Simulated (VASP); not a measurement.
# C (Fd-3m) in VASP: settings compared

C is run at these levels: LDA, PBEsol, r2SCAN; tasks: single point.

All numbers are computed with VASP 6.6.1; they aren't measurements. Logs are shortened: lines on timing, memory, paths and dates and some standing lists are left out, and cuts for length are marked.

**1. The cell of the first run**

Symmetry: Fd-3m, No. 227, cubic system. The conventional cell has a = 3.572 Å, b = 3.572 Å, c = 3.572 Å, α = 90.00°, β = 90.00°, γ = 90.00°. C (site symmetry -43m) has 4 C at 1.55 Å within 2.1 Å.

**2. Single point, LDA**

File INCAR:

```
ALGO = Normal
EDIFF = 1E-6
ENCUT = 600
GGA_COMPAT = F
ISIF = 2
ISMEAR = -1
LASPH = T
LCHARG = F
LREAL = F
LWAVE = F
NBANDS = 11
NELM = 120
PREC = Accurate
SIGMA = 0.05
```

File KPOINTS:

```
k-points
0
Gamma
  13 13 13
```

File POSCAR:

```
C
1.0
    0.0000000000      1.7857835700      1.7857835700
    1.7857835700      0.0000000000      1.7857835700
    1.7857835700      1.7857835700      0.0000000000
C
2
Direct
    0.0000000000      0.0000000000      0.0000000000
    0.2500000000      0.2500000000      0.2500000000
```

Potentials or basis: VASP PAW LDA potentials, release 64 (C).

Started as:

```
> cat potpaw_LDA.64/C/POTCAR > POTCAR
> mpirun -np 1 vasp_std > vasp.out
```

OUTCAR:

```text
EDIFF = 1E-6
   ENCUT = 600
   ISIF = 2
   ISMEAR = -1
   LASPH = T
   LREAL = F
   NELM = 120
   PREC = Accurate

 ion  position               nearest neighbor table
   1  0.000  0.000  0.000-   2 1.55   2 1.55   2 1.55   2 1.55
   2  0.250  0.250  0.250-   1 1.55   1 1.55   1 1.55   1 1.55

  LATTYP: Found a face centered cubic cell.
 ALAT       =     3.5715671400

  Lattice vectors:

 A1 = (   0.0000000000,   1.7857835700,   1.7857835700)
 A2 = (   1.7857835700,   0.0000000000,   1.7857835700)
 A3 = (   1.7857835700,   1.7857835700,   0.0000000000)

Analysis of symmetry for initial positions (statically):
=====================================================================
 Subroutine PRICEL returns:
 Original cell was already a primitive cell.

 Routine SETGRP: Setting up the symmetry group for a
 face centered cubic supercell.

 Subroutine GETGRP returns: Found 48 space group operations
 (whereof 24 operations were pure point group operations)
 out of a pool of 48 trial point group operations.

The static configuration has the point symmetry T_d .
 The point group associated with its full space group is O_h .

Analysis of symmetry for dynamics (positions and initial velocities):
=====================================================================
 Subroutine PRICEL returns:
 Original cell was already a primitive cell.

 Routine SETGRP: Setting up the symmetry group for a
 face centered cubic supercell.

 Subroutine GETGRP returns: Found 48 space group operations
 (whereof 24 operations were pure point group operations)
 out of a pool of 48 trial point group operations.

The dynamic configuration has the point symmetry T_d .
 The point group associated with its full space group is O_h .

 Subroutine INISYM returns: Found 48 space group operations
 (whereof 24 operations are pure point group operations),
 and found     1 'primitive' translations

----------------------------------------------------------------------------------------

                                     Primitive cell

  volume of cell :      11.3898

  direct lattice vectors                    reciprocal lattice vectors
     0.000000000  1.785783570  1.785783570    -0.279989137  0.279989137  0.279989137
     1.785783570  0.000000000  1.785783570     0.279989137 -0.279989137  0.279989137
     1.785783570  1.785783570  0.000000000     0.279989137  0.279989137 -0.279989137

  length of vectors
     2.525479344  2.525479344  2.525479344     0.484955410  0.484955410  0.484955410
[... 82 lines left out ...]
   LREAL  =      F    real-space projection
   EDIFFG = 0.1E-04   stopping-criterion for IOM
   NSW    =      0    number of steps for IOM
   IBRION =     -1    ionic relax: 0-MD 1-quasi-New 2-CG
   NFREE  =      0    steps in history (QN), initial steepest desc. (CG)
   ISIF   =      2    stress and relaxation
   ISYM   =      2    0-nonsym 1-usesym 2-fastsym
   POTIM  = 0.5000    time-step for ionic-motion
   TEBEG  =    0.0;   TEEND  =   0.0 temperature during run
   PSTRESS=    0.0 pullay stress
   NELECT =       8.0000    total number of electrons
   NUPDOWN=      -1.0000    fix difference up-down
   EMIN   =  10.00;   EMAX   =-10.00  energy-range for DOS
   EFERMI =   0.00;   METHOD = LEGACY
   ISMEAR =    -1;   SIGMA  =   0.05  broadening in eV -4-tet -1-fermi 0-gaus
   EFERMI_NEDOS =   21; number of points for ismear=-14 and -15
   IALGO  =     38    algorithm
   IMIX   =      4    mixing-type and parameters
     AMIX     =   0.40;   BMIX     =  1.00
     AMIX_MAG =   1.60;   BMIX_MAG =  1.00
  volume/ion in A,a.u.               =       5.69        38.43
  Fermi-wavevector in a.u.,A,eV,Ry     =   1.455233  2.749992 28.813118  2.117704
  Thomas-Fermi vector in A             =   2.572292
   LORBIT       =      0    0 simple, 1 ext, 2 COOP (PROOUT), +10 PAW based schemes
   GGA     = CA    functional components
   LHFCALC =     F    Hartree Fock is set to
   AEXX    =    0.0000 exact exchange contribution
   IVDW    =     0    specifies the selected vdW correction
   LEPSILON=     F    determine dielectric tensor
   LRPA    =     F    only Hartree local field effects (RPA)
 non-spin polarized calculation
  energy-cutoff  :      600.00
  volume of cell :       11.39
 maximum number of plane-waves:       388
   NGX =  9   NGY =  9   NGZ =  9

 number of electron       7.9999999 magnetization

 Free energy of the ion-electron system (eV)
  ---------------------------------------------------
  ext. energy  EPLUGINS =         0.00000000
  ---------------------------------------------------
  free energy    TOTEN  =       -20.23795271 eV

  energy without entropy =      -20.23795271  energy(sigma->0) =      -20.23795271

 E-fermi :  10.5590     XC(G=0): -13.4800

 val. band max:        9.6626955168   @ k =   0.0000   0.0000   0.0000
 cond. band min:      13.7615580569   @ k =   0.3846   0.3846   0.0000
 fundamental gap:      4.0988625401
 Fermi energy:        10.5589535739

 k-point     1 :       0.0000    0.0000    0.0000
  band No.  band energies     occupation
      1     -11.6011      2.00000
      2       9.6627      2.00000
      3       9.6627      2.00000
      4       9.6627      2.00000
      5      15.1941      0.00000
      6      15.1941      0.00000
      7      15.1941      0.00000
      8      23.1261      0.00000
      9      28.6142      0.00000
     10      36.2491      0.00000
     11      36.2491      0.00000
[... 309 lines left out ...]
 k-point    24 :       0.4615    0.1538    0.0000
  band No.  band energies     occupation
      1      -6.5923      2.00000
      2      -1.4739      2.00000
      3       5.2865      2.00000
      4       5.7842      2.00000
      5      16.6717      0.00000
      6      20.1280      0.00000
      7      20.5526      0.00000
      8      23.3734      0.00000
      9      29.8859      0.00000
     10      32.6346      0.00000
     11      36.4996      0.00000

 [... further k-points ...]
[... 5 lines left out ...]
  --------------------------------------------------------------------------------------
  -------------------------------------------------------------------------------------
  Total       -1.0003129     -1.0003129     -1.0003129      0.0000000      0.0000000      0.0000000
  in kB     -140.7116328   -140.7116328   -140.7116328      0.0000000      0.0000000      0.0000000
  external PRESSURE =    -140.7116328 kB  Pullay stress =       0.0000000 kB

 VOLUME and BASIS-vectors are now :
 -----------------------------------------------------------------------------
  energy-cutoff  :      600.00
  volume of cell :       11.39
      direct lattice vectors                 reciprocal lattice vectors
     0.000000000  1.785783570  1.785783570    -0.279989137  0.279989137  0.279989137
     1.785783570  0.000000000  1.785783570     0.279989137 -0.279989137  0.279989137
     1.785783570  1.785783570  0.000000000     0.279989137  0.279989137 -0.279989137

 POSITION                                       TOTAL-FORCE (eV/Angst)
 -----------------------------------------------------------------------------------
      0.00000      0.00000      0.00000         0.000000      0.000000      0.000000
      0.89289      0.89289      0.89289        -0.000000     -0.000000     -0.000000
 -----------------------------------------------------------------------------------
    total drift:                                0.000000      0.000000      0.000000

  FREE ENERGIE OF THE ION-ELECTRON SYSTEM (eV)
  ---------------------------------------------------
  free  energy   TOTEN  =       -20.2379527080 eV

  energy  without entropy=      -20.2379527079  energy(sigma->0) =      -20.23795271
```

Wall time 13 s (1 thread of AMD EPYC 7R43 (Zen 3), shared host); peak memory 0.08 GiB.

Results:

```
Free energy            : -20.2380 eV
Pressure               : -14.1 GPa
Band gap on the k mesh : 4.10 eV, indirect (least direct gap 5.53 eV)
```

A k mesh can miss the band edges. A hybrid or GW would open this gap; LDA tends to underestimate it.

**3. Single point, PBEsol**

File INCAR:

```
ALGO     = Normal         # electronic algorithm
EDIFF    = 1E-6           # SCF threshold, eV
ENCUT    = 600            # plane-wave cutoff, eV
GGA      = PS             # functional
GGA_COMPAT= F            
ISIF     = 2              # what is computed and relaxed
ISMEAR   = -1             # smearing method
LASPH    = T              # aspherical terms in the spheres
LCHARG   = T              # write CHGCAR
LELF     = T              # ELF
LREAL    = F              # projectors in reciprocal space
LVHAR    = T            
LWAVE    = F              # write WAVECAR
NBANDS   = 11             # bands
NELM     = 120            # most SCF steps
PREC     = Accurate       # precision mode
SIGMA    = 0.05           # smearing width, eV
```

KPOINTS is that of step 2.

POSCAR is that of step 2.

Potentials or basis: VASP PAW PBE potentials, release 64 (C).

Started as:

```
> cat potpaw_PBE.64/C/POTCAR > POTCAR
> mpirun -np 1 vasp_std > vasp.out
```

It took 16 s on 1 thread of AMD EPYC 7R43 (Zen 3), shared host; peak memory 0.08 GiB.

It converged, with:

```yaml
Free_energy: -19.2519 eV
Pressure: -6.2 GPa
Band_gap_on_the_k_mesh: 4.00 eV, indirect (least direct gap 5.53 eV)
```

Levels at points of the mesh, in eV from the valence-band top:
```
           k point  band 1  band 2  band 3  band 4  band 5  band 6  band 7  band 8
(0.00, 0.00, 0.00)  -21.47    0.00    0.00    0.00    5.53    5.53    5.53   13.28
```

Caveat: the PAW data sets were made with another functional, which shifts forces and pressure a little. PBEsol gaps usually lie below the measured ones, often by a third to a half.

**4. Single point, PBEsol (functional pbesol, volume scaled by 1.04)**

INCAR: that of step 3 with these lines changed.

```diff
@@ -8,6 +8,4 @@
 LASPH    = T              # aspherical terms in the spheres
-LCHARG   = T              # write CHGCAR
-LELF     = T              # ELF
+LCHARG   = F              # write CHGCAR
 LREAL    = F              # projectors in reciprocal space
-LVHAR    = T            
 LWAVE    = F              # write WAVECAR
```

KPOINTS is that of step 3.

File POSCAR:

```
C
1.0
    0.0000000000      1.8092834172      1.8092834172
    1.8092834172      0.0000000000      1.8092834172
    1.8092834172      1.8092834172      0.0000000000
C
2
Direct
    0.0000000000      0.0000000000      0.0000000000
    0.2500000000      0.2500000000      0.2500000000
```

Started as:

```
> cat potpaw_PBE.64/C/POTCAR > POTCAR
> mpirun -np 1 vasp_std > vasp.out
```

It took 13 s on 1 thread of AMD EPYC 7R43 (Zen 3), shared host; peak memory 0.09 GiB.

The run converged. Its results:

- Free energy: -19.2132 eV
- Pressure: -21.8 GPa
- Band gap on the k mesh: 3.92 eV, indirect (least direct gap 5.42 eV)

Levels at points of the mesh, in eV from the valence-band top:
| k point | band 1 | band 2 | band 3 | band 4 | band 5 | band 6 | band 7 | band 8 |
| --- | --- | --- | --- | --- | --- | --- | --- | --- |
| (0.00, 0.00, 0.00) | -20.95 | 0.00 | 0.00 | 0.00 | 5.42 | 5.42 | 5.42 | 12.40 |

Caveat: the PAW data sets were made with another functional, which shifts forces and pressure a little.

**5. Single point, r2SCAN**

File POSCAR:

```
C
1.0
    0.0000000000      1.7857835700      1.7857835700
    1.7857835700      0.0000000000      1.7857835700
    1.7857835700      1.7857835700      0.0000000000
C
2
Direct
    0.0000000000      0.0000000000      0.0000000000
    0.2500000000      0.2500000000      0.2500000000
```

File INCAR.step1:

```
SYSTEM = C
PREC = Accurate
ENCUT = 660
ISMEAR = -1
SIGMA = 0.05
LREAL = .False.
LASPH = .True.
NELM = 120
NBANDS = 11
GGA = PE
ALGO = Normal
EDIFF = 1E-5
LWAVE = .True.
LCHARG = .False.
GGA_COMPAT = .False.
```

File INCAR.step2:

```
SYSTEM = C
PREC = Accurate
ENCUT = 660
EDIFF = 1E-6
ISMEAR = -1
SIGMA = 0.05
LREAL = .False.
LASPH = .True.
NELM = 120
ALGO = Normal
ISIF = 2
LWAVE = .False.
LCHARG = .False.
METAGGA = R2SCAN
LMIXTAU = .True.
NBANDS = 11
ISTART = 1
GGA_COMPAT = .False.
```

File KPOINTS:

```
Automatic mesh
0
Gamma
  13 13 13
  0 0 0
```

Started as:

```
> cat potpaw_PBE.64/C/POTCAR > POTCAR
> cp INCAR.step1 INCAR
> mpirun -np 1 vasp_std > vasp.out
> cp INCAR.step2 INCAR
> mpirun -np 1 vasp_std > vasp.out
```

It took 92 s on 1 thread of AMD EPYC 7R43 (Zen 3), shared host; peak memory 0.1 GiB.

The run converged. Its results:

| Property | Result |
| --- | --- |
| Free energy | -19.6683 eV |
| Pressure | -4.1 GPa |
| Band gap on the k mesh | 4.33 eV, indirect (least direct gap 5.82 eV) |

Levels at points of the mesh, in eV from the valence-band top:
| k point | band 1 | band 2 | band 3 | band 4 | band 5 | band 6 | band 7 | band 8 |
| --- | --- | --- | --- | --- | --- | --- | --- | --- |
| (0.00, 0.00, 0.00) | -22.64 | 0.00 | 0.00 | 0.00 | 5.82 | 5.82 | 5.82 | 13.72 |

Caveat: the PAW data sets were made with another functional, which shifts forces and pressure a little. A k mesh can miss the band edges.

**6. Overview**

```csv
level,potentials or basis,cell,cutoff (eV),gap on the mesh (eV),pressure (GPa)
LDA,"VASP PAW LDA potentials, release 64 (C)","a = 2.525 Å, angles 60.0°, 2 atoms",600,4.10,-14.1
PBEsol,"VASP PAW PBE potentials, release 64 (C)","a = 2.525 Å, angles 60.0°, 2 atoms",600,4.00,-6.2
PBEsol,"VASP PAW PBE potentials, release 64 (C)","a = 2.559 Å, angles 60.0°, 2 atoms",600,3.92,-21.8
r2SCAN,"VASP PAW PBE potentials, release 64 (C)","a = 2.525 Å, angles 60.0°, 2 atoms",660,4.33,-4.1
```

Alike in all rows: task single point; no spin polarisation; k mesh 13 × 13 × 13; smearing fermi-dirac 0.05 eV.

Caveats: the PAW data sets were made with another functional, which shifts forces and pressure a little (some runs).

Total energies depend on the potentials used, so only differences within one code and one set of settings carry meaning.
